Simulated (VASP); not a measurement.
# Zn3S5 (P-3m1) in VASP: relaxation of cell and atoms with PBE

Aim: the relaxation of cell and atoms of Zn3S5 with PBE.

Everything below comes from runs of VASP 6.6.1. Logs are shortened: lines on timing, memory, paths and dates and some standing lists are left out, and cuts for length are marked.

### Step 1. The cell of the first run

The structure is trigonal, space group P-3m1 (No. 164). The conventional cell has a = 3.803 Å, b = 3.803 Å, c = 11.964 Å, α = 90.00°, β = 90.00°, γ = 120.00°. Within 3.3 Å of Zn (site symmetry 3m) lie 6 S at 2.48 to 2.65 Å. Within 3.3 Å of Zn (site symmetry -3m) lie 6 S at 2.52 Å. Within 3.5 Å of S (site symmetry -3m) lie 6 Zn at 2.65 Å and 6 S at 3.44 Å. S (site symmetry 3m) has 1 S at 2.11 Å and 3 Zn at 2.48 Å within 2.8 Å. S (site symmetry 3m) has 1 S at 2.11 Å and 3 Zn at 2.52 Å within 2.8 Å.

### Step 2. Relaxation of cell and atoms, PBE

Input file INCAR:

```
SYSTEM = Zn3S5
PREC = Accurate
ENCUT = 600
EDIFF = 1E-6
ISMEAR = 0
SIGMA = 0.1
LREAL = .FALSE.
LASPH = .TRUE.
NELM = 100
ALGO = Normal
ISIF = 3
LWAVE = .FALSE.
LCHARG = .FALSE.
GGA = PE
IBRION = 2
NSW = 80
EDIFFG = -0.001
```

Input file KPOINTS:

```
regular mesh
0
G
  12 12 4
  0 0 0
```

Input file POSCAR:

```
Zn3S5
1.0
    3.8027091297      0.0000000000      0.0000000000
   -1.9013545649      3.2932427095      0.0000000000
    0.0000000000      0.0000000000     11.9641779246
Zn S
3 5
Direct
    0.6666666667      0.3333333333      0.8752936455
    0.3333333333      0.6666666667      0.1247063545
    0.0000000000      0.0000000000      0.5000000000
    0.0000000000      0.0000000000      0.0000000000
    0.6666666667      0.3333333333      0.2212938859
    0.6666666667      0.3333333333      0.3973698492
    0.3333333333      0.6666666667      0.7787061141
    0.3333333333      0.6666666667      0.6026301508
```

Potentials or basis: VASP PAW PBE potentials, release 64 (Zn, S).

Started as:

```
cat potpaw_PBE.64/Zn/POTCAR potpaw_PBE.64/S/POTCAR > POTCAR
mpirun -np 1 vasp_std > vasp.out
```

OUTCAR:

```text
SYSTEM = Zn3S5
   PREC = Accurate
   ENCUT = 600
   EDIFF = 1E-6
   ISMEAR = 0
   LREAL = .FALSE.
   LASPH = .TRUE.
   NELM = 100
   ISIF = 3
   GGA = PE
   IBRION = 2
   NSW = 80
   EDIFFG = -0.001

 ion  position               nearest neighbor table
   1  0.667  0.333  0.875-   7 2.48   7 2.48   7 2.48   4 2.65   4 2.65   4 2.65
   2  0.333  0.667  0.125-   5 2.48   5 2.48   5 2.48   4 2.65   4 2.65   4 2.65
   3  0.000  0.000  0.500-   6 2.52   8 2.52   6 2.52   8 2.52   6 2.52   8 2.52
   4  0.000  0.000  0.000-   1 2.65   2 2.65   1 2.65   2 2.65   1 2.65   2 2.65
   5  0.667  0.333  0.221-   6 2.11   2 2.48   2 2.48   2 2.48
   6  0.667  0.333  0.397-   5 2.11   3 2.52   3 2.52   3 2.52
   7  0.333  0.667  0.779-   8 2.11   1 2.48   1 2.48   1 2.48
   8  0.333  0.667  0.603-   7 2.11   3 2.52   3 2.52   3 2.52

  LATTYP: Found a hexagonal cell.
 ALAT       =     3.8027091297
 C/A-ratio  =     3.1462248404

  Lattice vectors:

 A1 = (   3.8027091297,   0.0000000000,   0.0000000000)
 A2 = (  -1.9013545649,   3.2932427095,   0.0000000000)
 A3 = (   0.0000000000,   0.0000000000,  11.9641779246)

Analysis of symmetry for initial positions (statically):
=====================================================================
 Subroutine PRICEL returns:
 Original cell was already a primitive cell.

 Routine SETGRP: Setting up the symmetry group for a
 hexagonal supercell.

 Subroutine GETGRP returns: Found 12 space group operations
 (whereof 12 operations were pure point group operations)
 out of a pool of 24 trial point group operations.

The static configuration has the point symmetry D_3d.

Analysis of symmetry for dynamics (positions and initial velocities):
=====================================================================
 Subroutine PRICEL returns:
 Original cell was already a primitive cell.

 Routine SETGRP: Setting up the symmetry group for a
 hexagonal supercell.

 Subroutine GETGRP returns: Found 12 space group operations
 (whereof 12 operations were pure point group operations)
 out of a pool of 24 trial point group operations.

The dynamic configuration has the point symmetry D_3d.

 Subroutine INISYM returns: Found 12 space group operations
 (whereof 12 operations are pure point group operations),
 and found     1 'primitive' translations

----------------------------------------------------------------------------------------

                                     Primitive cell

  volume of cell :     149.8303

  direct lattice vectors                    reciprocal lattice vectors
     3.802709130  0.000000000  0.000000000     0.262970416  0.151826040  0.000000000
    -1.901354565  3.293242709  0.000000000     0.000000000  0.303652080  0.000000000
     0.000000000  0.000000000 11.964177925     0.000000000  0.000000000  0.083582843

  length of vectors
     3.802709130  3.802709130 11.964177925     0.303652080  0.303652080  0.083582843

  position of ions in fractional coordinates (direct lattice)
     0.666666667  0.333333333  0.875293646
     0.333333333  0.666666667  0.124706354
     0.000000000  0.000000000  0.500000000
     0.000000000  0.000000000  0.000000000
     0.666666667  0.333333333  0.221293886
     0.666666667  0.333333333  0.397369849
     0.333333333  0.666666667  0.778706114
     0.333333333  0.666666667  0.602630151

  ion indices of the primitive-cell ions
   primitive index   ion index
                 1           1
                 2           2
                 3           3
                 4           4
                 5           5
                 6           6
                 7           7
                 8           8

----------------------------------------------------------------------------------------

 KPOINTS: regular mesh

Automatic generation of k-mesh.
 Grid dimensions read from file:
 generate k-points for:   12   12    4

 Generating k-lattice:

  Cartesian coordinates                     Fractional coordinates (reciprocal lattice)
     0.021914201  0.012652170  0.000000000     0.083333333  0.000000000  0.000000000
     0.000000000  0.025304340  0.000000000     0.000000000  0.083333333  0.000000000
     0.000000000  0.000000000  0.020895711     0.000000000  0.000000000  0.250000000

  Length of vectors
     0.025304340  0.025304340  0.020895711

  Shift w.r.t. Gamma in fractional coordinates (k-lattice)
     0.000000000  0.000000000  0.000000000

 Subroutine IBZKPT returns following result:
 ===========================================

 Found     69 irreducible k-points:

 Following reciprocal coordinates:
            Coordinates               Weight
  0.000000  0.000000  0.000000      1.000000
  0.083333 -0.000000  0.000000      6.000000
  0.166667 -0.000000  0.000000      6.000000
  0.250000 -0.000000  0.000000      6.000000
  0.333333  0.000000  0.000000      6.000000
  0.416667  0.000000  0.000000      6.000000
[... 16 lines left out ...]
  0.166667 -0.000000  0.250000      6.000000
  0.000000  0.166667  0.250000      6.000000
 [... further k-points ...]
   k-points           NKPTS =     69   k-points in BZ     NKDIM =     69   number of bands    NBANDS=     39
   number of dos      NEDOS =    301   number of ions     NIONS =      8
   total plane-waves  NPLWV =  86400
   dimension x,y,z NGX =    30 NGY =   30 NGZ =   96
   dimension x,y,z NGXF=    60 NGYF=   60 NGZF=  192
   ions per type =               3   5
   NGX,Y,Z   is equivalent  to a cutoff of  13.12, 13.12, 13.34 a.u.
   NGXF,Y,Z  is equivalent  to a cutoff of  26.23, 26.23, 26.68 a.u.
 SYSTEM =  Zn3S5
   PREC   = accura    normal or accurate (medium, high low for compatibility)
   ISTART =      0    job   : 0-new  1-cont  2-samecut
   ICHARG =      2    charge: 1-file 2-atom 10-const
   ISPIN  =      1    spin polarized calculation?
   LNONCOLLINEAR =      F non collinear calculations
   LSORBIT =      F    spin-orbit coupling
   LASPH  =      T    aspherical Exc in radial PAW
   ENCUT  =  600.0 eV  44.10 Ry    6.64 a.u.   7.59  7.59 23.90*2*pi/ulx,y,z
   NELM   =    100;   NELMIN=  2; NELMDL= -5     # of ELM steps
   EDIFF  = 0.1E-05   stopping-criterion for ELM
   LREAL  =      F    real-space projection
   EDIFFG = -.1E-02   stopping-criterion for IOM
   NSW    =     80    number of steps for IOM
   IBRION =      2    ionic relax: 0-MD 1-quasi-New 2-CG
   NFREE  =      1    steps in history (QN), initial steepest desc. (CG)
   ISIF   =      3    stress and relaxation
   ISYM   =      2    0-nonsym 1-usesym 2-fastsym
   POTIM  = 0.5000    time-step for ionic-motion
   TEBEG  =    0.0;   TEEND  =   0.0 temperature during run
   PSTRESS=    0.0 pullay stress
   NELECT =      66.0000    total number of electrons
   NUPDOWN=      -1.0000    fix difference up-down
   EMIN   =  10.00;   EMAX   =-10.00  energy-range for DOS
   EFERMI =   0.00;   METHOD = LEGACY
   ISMEAR =     0;   SIGMA  =   0.10  broadening in eV -4-tet -1-fermi 0-gaus
   EFERMI_NEDOS =   21; number of points for ismear=-14 and -15
   IALGO  =     38    algorithm
   IMIX   =      4    mixing-type and parameters
     AMIX     =   0.40;   BMIX     =  1.00
     AMIX_MAG =   1.60;   BMIX_MAG =  1.00
  volume/ion in A,a.u.               =      18.73       126.39
  Fermi-wavevector in a.u.,A,eV,Ry     =   1.245631  2.353902 21.110769  1.551598
  Thomas-Fermi vector in A             =   2.379845
   LORBIT       =      0    0 simple, 1 ext, 2 COOP (PROOUT), +10 PAW based schemes
   GGA     = PE    functional components
   LHFCALC =     F    Hartree Fock is set to
   AEXX    =    0.0000 exact exchange contribution
   IVDW    =     0    specifies the selected vdW correction
   LEPSILON=     F    determine dielectric tensor
   LRPA    =     F    only Hartree local field effects (RPA)
 conjugate gradient relaxation of ions
 non-spin polarized calculation
 Gauss-broadening in eV      SIGMA  =   0.10
  energy-cutoff  :      600.00
  volume of cell :      149.83
 maximum number of plane-waves:      5052
   NGX = 15   NGY = 15   NGZ = 47

--------------------------------------- Ionic step        1  -------------------------------------------

 number of electron      66.0000068 magnetization

 Free energy of the ion-electron system (eV)
  ---------------------------------------------------
  ext. energy  EPLUGINS =         0.00000000
  ---------------------------------------------------
  free energy    TOTEN  =       -26.55739304 eV

  energy without entropy =      -26.55686263  energy(sigma->0) =      -26.55712784

------------------------ aborting loop because EDIFF is reached ----------------------------------------

  FORCE on cell =-STRESS in cart. coord.  units (eV):
  Direction    XX          YY          ZZ          XY          YZ          ZX
  --------------------------------------------------------------------------------------
  -------------------------------------------------------------------------------------
  Total        0.1364372      0.1364372     -0.3100700     -0.0000000      0.0000000      0.0000000
  in kB        1.4589609      1.4589609     -3.3156646     -0.0000000      0.0000000      0.0000000
  external PRESSURE =      -0.1325809 kB  Pullay stress =       0.0000000 kB
[... 107 lines left out ...]
  FREE ENERGIE OF THE ION-ELECTRON SYSTEM (eV)
  ---------------------------------------------------
  free  energy   TOTEN  =       -26.5583945538 eV

  energy  without entropy=      -26.5578729916  energy(sigma->0) =      -26.55813377

[... ionic steps 4 to 19 ...]

--------------------------------------- Ionic step       20  -------------------------------------------

 number of electron      66.0000069 magnetization

------------------------ aborting loop because EDIFF is reached ----------------------------------------
[... 79 lines left out ...]
--------------------------------------- Ionic step       22  -------------------------------------------

 number of electron      66.0000069 magnetization

 Free energy of the ion-electron system (eV)
  ---------------------------------------------------
  ext. energy  EPLUGINS =         0.00000000
  ---------------------------------------------------
  free energy    TOTEN  =       -26.55843731 eV

  energy without entropy =      -26.55791286  energy(sigma->0) =      -26.55817509

 E-fermi :   4.0552     XC(G=0):  -9.9896

 val. band max:        3.9775986788   @ k =   0.0000   0.0000   0.0000
 cond. band min:       4.3564388103   @ k =   0.0000   0.0000   0.2500
 fundamental gap:      0.3788401315
 Fermi energy:         4.0552257171

 k-point     1 :       0.0000    0.0000    0.0000
  band No.  band energies     occupation
      1     -11.6466      2.00000
      2     -11.2727      2.00000
      3      -9.4421      2.00000
      4      -8.1385      2.00000
      5      -7.6982      2.00000
      6      -3.4242      2.00000
[... 997 lines left out ...]
     38       7.8223      0.00000
     39       8.0160      0.00000

 [... further k-points ...]

------------------------ aborting loop because EDIFF is reached ----------------------------------------

  FORCE on cell =-STRESS in cart. coord.  units (eV):
  Direction    XX          YY          ZZ          XY          YZ          ZX
  --------------------------------------------------------------------------------------
  -------------------------------------------------------------------------------------
  Total        0.0012769      0.0012769      0.0008391     -0.0000000     -0.0000000      0.0000000
  in kB        0.0136473      0.0136473      0.0089679     -0.0000000     -0.0000000      0.0000000
  external PRESSURE =       0.0120875 kB  Pullay stress =       0.0000000 kB
[... 23 lines left out ...]
  FREE ENERGIE OF THE ION-ELECTRON SYSTEM (eV)
  ---------------------------------------------------
  free  energy   TOTEN  =       -26.5584373118 eV

  energy  without entropy=      -26.5579128610  energy(sigma->0) =      -26.55817509

 reached required accuracy - stopping structural energy minimisation
```

Wall time 27 min (1 thread of Intel Xeon 6975P-C (Granite Rapids), shared host); peak memory 0.54 GiB.

Results:

```yaml
Free_energy: -26.5584 eV
Relaxed_volume: 18.74 Å³/atom
Relaxed_cell: a = 3.805 Å, b = 3.805 Å, c = 11.958 Å, α = 90.00°, β = 90.00°, γ = 120.00°
Space_group_after_relaxing_to_0.1_Å: P-3m1 (No. 164)
Energy_gained_by_relaxing: 0.1 meV/atom
Ionic_steps: 22
Pressure_after_relaxing: 0.0 GPa
Band_gap_on_the_k_mesh: 0.04 eV (least direct gap 0.44 eV)
```

Step by step:
| step | energy change (eV) | largest force (eV/Å) | pressure (GPa) | volume (Å³) |
| --- | --- | --- | --- | --- |
| 1 | 0.0000 | 0.1114 | -0.01 | 149.83 |
| 2 | -0.0006 | 0.0705 | 0.11 | 149.80 |
| 3 | -0.0010 | 0.0102 | 0.06 | 149.81 |
| 4 | -0.0010 | 0.0063 | -0.02 | 149.95 |
| 5 | -0.0010 | 0.0071 | 0.01 | 149.93 |
| 6 | -0.0010 | 0.0062 | -0.03 | 149.95 |
| 7 | -0.0010 | 0.0069 | -0.01 | 149.94 |
| 8 | -0.0010 | 0.0034 | -0.01 | 149.93 |
| 9 | -0.0010 | 0.0041 | 0.01 | 149.90 |
| 10 | -0.0010 | 0.0032 | 0.00 | 149.91 |
| 11 | -0.0010 | 0.0026 | 0.00 | 149.92 |
| 12 | -0.0010 | 0.0043 | 0.00 | 149.91 |
| 13 | -0.0010 | 0.0044 | 0.01 | 149.91 |
| 14 | -0.0010 | 0.0041 | 0.01 | 149.91 |
| 15 | -0.0010 | 0.0025 | -0.03 | 149.93 |
| 16 | -0.0010 | 0.0018 | -0.01 | 149.92 |
| 17 | -0.0010 | 0.0025 | 0.00 | 149.91 |
| 18 | -0.0010 | 0.0009 | -0.01 | 149.92 |
| 19 | -0.0010 | 0.0016 | -0.01 | 149.92 |
| 20 | -0.0010 | 0.0005 | 0.02 | 149.90 |
| 21 | -0.0010 | 0.0014 | -0.01 | 149.91 |
| 22 | -0.0010 | 0.0005 | 0.00 | 149.91 |

Final structure:
```yaml
crystal:
  lattice:
    - [3.80469, 0.00000, 0.00000]
    - [-1.90235, 3.29496, 0.00000]
    - [0.00000, 0.00000, 11.95807]
  atoms:
    - { symbol: Zn, position: [0.66667, 0.33333, 0.87532] }
    - { symbol: Zn, position: [0.33333, 0.66667, 0.12468] }
    - { symbol: Zn, position: [0.00000, 0.00000, 0.50000] }
    - { symbol: S, position: [0.00000, 0.00000, 0.00000] }
    - { symbol: S, position: [0.66667, 0.33333, 0.22170] }
    - { symbol: S, position: [0.66667, 0.33333, 0.39711] }
    - { symbol: S, position: [0.33333, 0.66667, 0.77830] }
    - { symbol: S, position: [0.33333, 0.66667, 0.60289] }
```

Levels at points of the mesh, in eV from the valence-band top:
```csv
k point,band 31,band 32,band 33,band 34,band 35,band 36
"(0.00, 0.00, 0.00)",-0.47,-0.41,-0.41,0.04,2.18,2.21
"(0.50, 0.00, 0.00)",-1.58,-0.72,-0.51,0.57,2.00,2.01
"(0.00, 0.00, 0.50)",-0.52,-0.36,-0.36,1.06,1.26,2.37
"(0.50, 0.00, 0.50)",-1.70,-1.44,0.00,1.10,1.37,2.39
```

Caveat: the smearing spreads over this small gap. A k mesh can miss the band edges.

The gap in the log of VASP goes by the Fermi energy; the results here count the filled bands.